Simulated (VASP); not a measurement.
The system is MoH3.

```
CELL_PARAMETERS angstrom
0.02378 -0.04138 2.93078
4.58421 -0.05010 0.03693
-2.33550 4.00362 -0.07411
ATOMIC_POSITIONS crystal
H 0.70680 0.98495 0.68685
H 0.73026 0.70940 0.11441
H 0.75377 0.34522 0.24921
H 0.26133 0.13202 0.37074
H 0.22269 0.22209 0.88037
H 0.21588 0.58798 0.70208
Mo 0.79834 0.34409 0.67314
Mo 0.31093 0.67425 0.32321
```

* Program: VASP 6.6.1
* Task: relaxation of cell and atoms
* Functional: PBE
* Potentials or basis: VASP PAW PBE potentials, release 64 (H, Mo_sv)
* Cutoff: 600 eV
* k mesh: 8 × 6 × 6
* Occupations: gaussian, width 0.2 eV
* Spin: no spin polarisation

At the start: pressure 8.6 GPa; volume 6.68 Å³/atom.

How do energy, volume and symmetry change on relaxing?

Over 18 steps the energy falls by 130.4 meV/atom and the volume is 6.77 Å³/atom (+1.3 %); space group P1 (No. 1, to 0.1 Å) before, P6_3/m (No. 176, to 0.1 Å).

The path:
| step | energy change (eV) | largest force (eV/Å) | pressure (GPa) | volume (Å³) |
| --- | --- | --- | --- | --- |
| 1 | 0.0000 | 2.6867 | 8.64 | 53.43 |
| 2 | -0.6424 | 0.8414 | -6.86 | 56.25 |
| 3 | -0.6424 | 0.8474 | -6.77 | 56.21 |
| 4 | -0.8059 | 0.6560 | -1.21 | 54.22 |
| 5 | -0.8588 | 0.4826 | 5.36 | 52.35 |
| 6 | -0.9666 | 0.3288 | 2.93 | 52.81 |
| 7 | -0.9910 | 0.4209 | 1.49 | 53.15 |
| 8 | -1.0146 | 0.2643 | -0.80 | 53.84 |
| 9 | -1.0154 | 0.2502 | -1.30 | 54.01 |
| 10 | -1.0294 | 0.1591 | 0.10 | 53.74 |
| 11 | -1.0316 | 0.1463 | 0.97 | 53.59 |
| 12 | -1.0389 | 0.0859 | 0.02 | 53.95 |
| 13 | -1.0394 | 0.0953 | -0.31 | 54.07 |
| 14 | -1.0417 | 0.0652 | 0.09 | 54.02 |
| 15 | -1.0417 | 0.0783 | 0.12 | 54.01 |
| 16 | -1.0427 | 0.0278 | 0.11 | 54.06 |
| 17 | -1.0428 | 0.0283 | 0.09 | 54.08 |
| 18 | -1.0431 | 0.0186 | -0.05 | 54.15 |

Final structure:
```
H Mo
1.0
     0.00116   -0.00057    2.95899
     4.60093    0.00151    0.00149
    -2.30023    3.97659   -0.00399
H Mo
6 2
Direct
  0.75044 0.90870 0.63525
  0.75018 0.72509 0.09191
  0.74967 0.36615 0.27372
  0.25066 0.09133 0.36442
  0.24957 0.27509 0.90846
  0.24942 0.63360 0.72600
  0.74990 0.33288 0.66621
  0.25016 0.66715 0.33404
```

The PBE cell relaxation behind this (8 atoms in its input) took 46 min on one MPI rank of virtual AMD Turin. The command was `mpirun -np 1 vasp_std > vasp.out`. The host was shared with other jobs.
